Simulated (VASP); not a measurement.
# Al31GeP32 (a cell with a defect) in VASP: single point with PBEsol

Aim: the single point of Al31GeP32 (a cell with a defect) with PBEsol.

All numbers are computed with VASP 6.6.1; they aren't measurements. Logs are shortened: lines on timing, memory, paths and dates and some standing lists are left out, and cuts for length are marked.

## 1. The cell of the first run

The cell holds a defect, 64 atoms: a = 10.940 Å, b = 10.940 Å, c = 10.940 Å, α = 90.00°, β = 90.00°, γ = 90.00°.

## 2. Single point, PBEsol

Contents of INCAR:

```
SYSTEM = Al31GeP32
  PREC = Accurate
  ENCUT = 410
  EDIFF = 1E-6
  ISMEAR = -1
  SIGMA = 0.05
  LREAL = Auto
  LASPH = .TRUE.
  NELM = 120
  ALGO = Normal
  ISIF = 2
  LWAVE = .FALSE.
  LCHARG = .TRUE.
  GGA = PS
  LELF = .TRUE.
  LVHAR = .TRUE.
  NBANDS = 172
  NELECT = 266.0
  ISYM = 0
  GGA_COMPAT = .FALSE.
```

Contents of KPOINTS:

```
Automatic mesh
0
Gamma
  1 1 1
  0.25 0.25 0.25
```

Contents of POSCAR:

```
Al31GeP32
1.0
   10.9400000000      0.0000000000      0.0000000000
    0.0000000000     10.9400000000      0.0000000000
    0.0000000000      0.0000000000     10.9400000000
Al Ge P
31 1 32
Direct
    0.9996260000      0.9995390000      0.9996250000
    0.9999070000      0.9997140000      0.4993880000
    0.9999120000      0.4992470000      0.9998420000
    0.9996550000      0.4995280000      0.4996440000
    0.4994650000      0.9997160000      0.9998260000
    0.4996510000      0.9996300000      0.4996120000
    0.4996310000      0.4995330000      0.9996890000
    0.2491480000      0.2490060000      0.9991700000
    0.2487760000      0.2487050000      0.4969180000
    0.2494750000      0.7498550000      0.9997920000
    0.2490770000      0.7501190000      0.5018950000
    0.7499670000      0.2493900000      0.9997750000
    0.7502840000      0.2489010000      0.5018590000
    0.7500790000      0.7499090000      0.9997980000
    0.7508540000      0.7507640000      0.4974700000
    0.2491440000      0.9990950000      0.2491400000
    0.2494440000      0.9996630000      0.7499390000
    0.2487300000      0.4967840000      0.2488010000
    0.2490710000      0.5018170000      0.7502420000
    0.7499330000      0.9996520000      0.2494640000
    0.7500810000      0.9997090000      0.7500550000
    0.7502640000      0.5017840000      0.2490590000
    0.7508380000      0.4973520000      0.7508750000
    0.9991960000      0.2489960000      0.2491480000
    0.9997790000      0.2493690000      0.7498870000
    0.9997670000      0.7498480000      0.2494330000
    0.9998360000      0.7499400000      0.7500710000
    0.4968840000      0.2486660000      0.2487090000
    0.5018940000      0.2489090000      0.7502660000
    0.5018990000      0.7501400000      0.2490500000
    0.4974410000      0.7507420000      0.7507680000
    0.5003380000      0.5002000000      0.5003060000
    0.1246110000      0.1244840000      0.1245960000
    0.1254290000      0.1253080000      0.6248770000
    0.1254260000      0.6247720000      0.1254110000
    0.1241670000      0.6246500000      0.6247470000
    0.6249190000      0.1253170000      0.1253960000
    0.6247700000      0.1240830000      0.6247520000
    0.6247580000      0.6246410000      0.1241770000
    0.6246700000      0.6245110000      0.6246320000
    0.3744620000      0.3743990000      0.1237950000
    0.3755080000      0.3753480000      0.6233550000
    0.3747760000      0.8739400000      0.1253280000
    0.3747930000      0.8752200000      0.6247290000
    0.8740700000      0.3746480000      0.1253460000
    0.8752470000      0.3747030000      0.6247460000
    0.8748910000      0.8748040000      0.1248330000
    0.8746550000      0.8745080000      0.6250840000
    0.3744910000      0.1237460000      0.3744960000
    0.3747600000      0.1251620000      0.8740490000
    0.3754780000      0.6232150000      0.3754360000
    0.3748260000      0.6246910000      0.8752850000
    0.8740660000      0.1251520000      0.3747390000
    0.8749110000      0.1247830000      0.8748750000
    0.8752940000      0.6246780000      0.3748130000
    0.8746510000      0.6249430000      0.8746230000
    0.1237800000      0.3743740000      0.3745070000
    0.1253720000      0.3746190000      0.8739770000
    0.1253610000      0.8738750000      0.3747250000
    0.1248540000      0.8748010000      0.8749220000
    0.6233400000      0.3753430000      0.3754640000
    0.6247490000      0.3746890000      0.8752930000
    0.6247560000      0.8751880000      0.3748200000
    0.6251040000      0.8744530000      0.8745720000
```

Potentials or basis: VASP PAW PBE potentials, release 64 (Al, Ge_d, P).

The run is started by

```bash
$ cat potpaw_PBE.64/Al/POTCAR potpaw_PBE.64/Ge_d/POTCAR potpaw_PBE.64/P/POTCAR > POTCAR
$ mpirun -np 1 vasp_std > vasp.out
```

OUTCAR:

```text
SYSTEM = Al31GeP32
   PREC = Accurate
   ENCUT = 410
   EDIFF = 1E-6
   ISMEAR = -1
   LREAL = Auto
   LASPH = .TRUE.
   NELM = 120
   ISIF = 2
   GGA = PS
   NELECT = 266.0
   ISYM = 0

 ion  position               nearest neighbor table
   1  1.000  1.000  1.000-  60 2.37  47 2.37  54 2.37  33 2.37
   2  1.000  1.000  0.499-  53 2.37  59 2.37  48 2.38  34 2.38
   3  1.000  0.499  1.000-  45 2.37  58 2.37  56 2.38  35 2.38
   4  1.000  0.500  0.500-  46 2.36  55 2.36  57 2.36  36 2.37
   5  0.499  1.000  1.000-  50 2.37  43 2.37  64 2.38  37 2.38
   6  0.500  1.000  0.500-  63 2.36  44 2.36  49 2.36  38 2.37
[... 56 lines left out ...]
  63  0.625  0.875  0.375-  15 2.36  30 2.36   6 2.36  20 2.37
  64  0.625  0.874  0.875-  14 2.37  21 2.37  31 2.37   5 2.38

IMPORTANT INFORMATION: All symmetrisations will be switched off!
NOSYMM: (Re-)initialisation of all symmetry stuff for point group C_1.

----------------------------------------------------------------------------------------

                                     Primitive cell

  volume of cell :    1309.3386

  direct lattice vectors                    reciprocal lattice vectors
    10.940000000  0.000000000  0.000000000     0.091407678  0.000000000  0.000000000
     0.000000000 10.940000000  0.000000000     0.000000000  0.091407678  0.000000000
     0.000000000  0.000000000 10.940000000     0.000000000  0.000000000  0.091407678

  length of vectors
    10.940000000 10.940000000 10.940000000     0.091407678  0.091407678  0.091407678

  position of ions in fractional coordinates (direct lattice)
     0.999626000  0.999539000  0.999625000
     0.999907000  0.999714000  0.499388000
     0.999912000  0.499247000  0.999842000
     0.999655000  0.499528000  0.499644000
     0.499465000  0.999716000  0.999826000
     0.499651000  0.999630000  0.499612000
[... 56 lines left out ...]
     0.624756000  0.875188000  0.374820000
     0.625104000  0.874453000  0.874572000

  ion indices of the primitive-cell ions
   primitive index   ion index
                 1           1
                 2           2
                 3           3
                 4           4
                 5           5
                 6           6
[... 56 lines left out ...]
                63          63
                64          64

----------------------------------------------------------------------------------------

 KPOINTS: Automatic mesh

Automatic generation of k-mesh.
 Grid dimensions read from file:
 generate k-points for:    1    1    1

 Generating k-lattice:
[... 45 lines left out ...]
   IBRION =     -1    ionic relax: 0-MD 1-quasi-New 2-CG
   NFREE  =      0    steps in history (QN), initial steepest desc. (CG)
   ISIF   =      2    stress and relaxation
   ISYM   =      0    0-nonsym 1-usesym 2-fastsym
   POTIM  = 0.5000    time-step for ionic-motion
   TEBEG  =    0.0;   TEEND  =   0.0 temperature during run
   PSTRESS=    0.0 pullay stress
   NELECT =     266.0000    total number of electrons
   NUPDOWN=      -1.0000    fix difference up-down
   EMIN   =  10.00;   EMAX   =-10.00  energy-range for DOS
   EFERMI =   0.00;   METHOD = LEGACY
   ISMEAR =    -1;   SIGMA  =   0.05  broadening in eV -4-tet -1-fermi 0-gaus
   EFERMI_NEDOS =   21; number of points for ismear=-14 and -15
   IALGO  =     38    algorithm
   IMIX   =      4    mixing-type and parameters
     AMIX     =   0.40;   BMIX     =  1.00
     AMIX_MAG =   1.60;   BMIX_MAG =  1.00
  volume/ion in A,a.u.               =      20.46       138.06
  Fermi-wavevector in a.u.,A,eV,Ry     =   0.962391  1.818655 12.601658  0.926196
  Thomas-Fermi vector in A             =   2.091845
   LORBIT       =      0    0 simple, 1 ext, 2 COOP (PROOUT), +10 PAW based schemes
   GGA     = PS    functional components
   LHFCALC =     F    Hartree Fock is set to
   AEXX    =    0.0000 exact exchange contribution
   IVDW    =     0    specifies the selected vdW correction
   LEPSILON=     F    determine dielectric tensor
   LRPA    =     F    only Hartree local field effects (RPA)
 non-spin polarized calculation
  energy-cutoff  :      410.00
  volume of cell :     1309.34
 maximum number of plane-waves:     24717
   NGX = 37   NGY = 37   NGZ = 37

 number of electron     266.0000129 magnetization

 Free energy of the ion-electron system (eV)
  ---------------------------------------------------
  ext. energy  EPLUGINS =         0.00000000
  ---------------------------------------------------
  free energy    TOTEN  =      -357.00012411 eV

  energy without entropy =     -357.00012408  energy(sigma->0) =     -357.00012410

 E-fermi :   5.2965     XC(G=0):  -9.3531

 val. band max:        4.3417697570   @ k =   0.2500  -0.2500   0.2500
 cond. band min:       6.2204031384   @ k =  -0.2500   0.2500   0.2500
 fundamental gap:      1.8786333814
 Fermi energy:         5.2965101632

 k-point     1 :       0.2500    0.2500    0.2500
  band No.  band energies     occupation
      1     -20.0354      2.00000
      2     -20.0353      2.00000
      3     -20.0337      2.00000
      4     -20.0054      2.00000
      5     -20.0054      2.00000
      6      -7.3050      2.00000
[... 581 lines left out ...]
    144       7.5126      0.00000
    145       7.6866      0.00000
 [bands above 145 left out]

------------------------ aborting loop because EDIFF is reached ----------------------------------------

  FORCE on cell =-STRESS in cart. coord.  units (eV):
  Direction    XX          YY          ZZ          XY          YZ          ZX
  --------------------------------------------------------------------------------------
  -------------------------------------------------------------------------------------
  Total       -9.2634264     -9.2608826     -9.2642029     -0.2791750     -0.2804337     -0.2728603
  in kB      -11.3352283    -11.3321155    -11.3361785     -0.3416136     -0.3431538     -0.3338866
  external PRESSURE =     -11.3345075 kB  Pullay stress =       0.0000000 kB

 VOLUME and BASIS-vectors are now :
 -----------------------------------------------------------------------------
  energy-cutoff  :      410.00
  volume of cell :     1309.34
      direct lattice vectors                 reciprocal lattice vectors
    10.940000000  0.000000000  0.000000000     0.091407678  0.000000000  0.000000000
     0.000000000 10.940000000  0.000000000     0.000000000  0.091407678  0.000000000
     0.000000000  0.000000000 10.940000000     0.000000000  0.000000000  0.091407678

 POSITION                                       TOTAL-FORCE (eV/Angst)
 -----------------------------------------------------------------------------------
     10.93591     10.93496     10.93590         0.007139      0.008861      0.007409
     10.93898     10.93687      5.46330         0.010379      0.008602      0.032113
     10.93904      5.46176     10.93827         0.009573      0.032561      0.009647
     10.93623      5.46484      5.46611         0.009261      0.010035      0.009363
      5.46415     10.93689     10.93810         0.031702      0.008908      0.011307
      5.46618     10.93595      5.46576         0.008311      0.007217      0.010942
[... 56 lines left out ...]
      6.83483      9.57456      4.10053        -0.011840     -0.010092     -0.012794
      6.83864      9.56652      9.56782        -0.020074     -0.016820     -0.018778
 -----------------------------------------------------------------------------------
    total drift:                               -0.015786     -0.023314     -0.018399

  FREE ENERGIE OF THE ION-ELECTRON SYSTEM (eV)
  ---------------------------------------------------
  free  energy   TOTEN  =      -357.0001241140 eV

  energy  without entropy=     -357.0001240766  energy(sigma->0) =     -357.00012410
```

It took 12 min on 1 thread of Intel Xeon Platinum 8375C at 2.90GHz (Ice Lake), shared host; peak memory 0.96 GiB.

Results:

| Property | Result |
| --- | --- |
| Free energy | -357.0001 eV |
| Largest force | 0.050 eV/Å |

Forces on the atoms (eV/Å):
```
Al   0.007  0.009  0.007
Al   0.010  0.009  0.032
Al   0.010  0.033  0.010
Al   0.009  0.010  0.009
Al   0.032  0.009  0.011
Al   0.008  0.007  0.011
Al   0.009  0.010  0.008
Al   0.010  0.010  0.015
Al   0.006  0.004  0.011
Al   0.003  0.004  0.009
Al   0.013  0.005  0.013
Al   0.005  0.001  0.009
Al   0.004  0.015  0.014
Al   0.011  0.013  0.005
Al   0.013  0.011  0.016
Al   0.012  0.013  0.011
Al   0.003  0.009  0.006
Al   0.007  0.011  0.003
Al   0.015  0.013  0.005
Al   0.005  0.009  0.001
Al   0.011  0.003  0.011
Al   0.005  0.015  0.014
Al   0.013  0.014  0.012
Al   0.015  0.010  0.009
Al   0.009  0.002  0.006
Al   0.009  0.003  0.003
Al   0.003  0.012  0.012
Al   0.013  0.006  0.008
Al   0.014  0.014  0.006
Al   0.015  0.006  0.013
Al   0.017  0.012  0.014
Ge  -0.017 -0.017 -0.017
P   -0.009 -0.008 -0.009
P   -0.011 -0.011 -0.017
P   -0.012 -0.015 -0.011
P   -0.007 -0.012 -0.011
P   -0.017 -0.012 -0.011
P   -0.010 -0.010 -0.010
P   -0.010 -0.011 -0.008
P   -0.031 -0.026 -0.029
P   -0.007 -0.006 -0.010
P    0.009  0.014  0.027
P   -0.015 -0.004 -0.010
P   -0.011 -0.010 -0.012
P   -0.006 -0.015 -0.011
P   -0.008 -0.012 -0.011
P   -0.010 -0.011 -0.009
P   -0.020 -0.018 -0.020
P   -0.007 -0.011 -0.008
P   -0.014 -0.008 -0.007
P    0.011  0.026  0.015
P   -0.013 -0.012 -0.010
P   -0.006 -0.008 -0.014
P   -0.009 -0.009 -0.009
P   -0.010 -0.012 -0.013
P   -0.018 -0.021 -0.019
P   -0.010 -0.006 -0.005
P   -0.012 -0.015 -0.004
P   -0.010 -0.002 -0.015
P   -0.009 -0.011 -0.011
P    0.028  0.010  0.009
P   -0.012 -0.011 -0.009
P   -0.012 -0.010 -0.013
P   -0.020 -0.017 -0.019
```

Caveat: the cell carries a net charge on a neutralising background, which shifts energy and pressure; the cell is charged against a uniform background, so pressure and absolute levels hang on convention; the PAW data sets were made with another functional, which shifts forces and pressure a little.
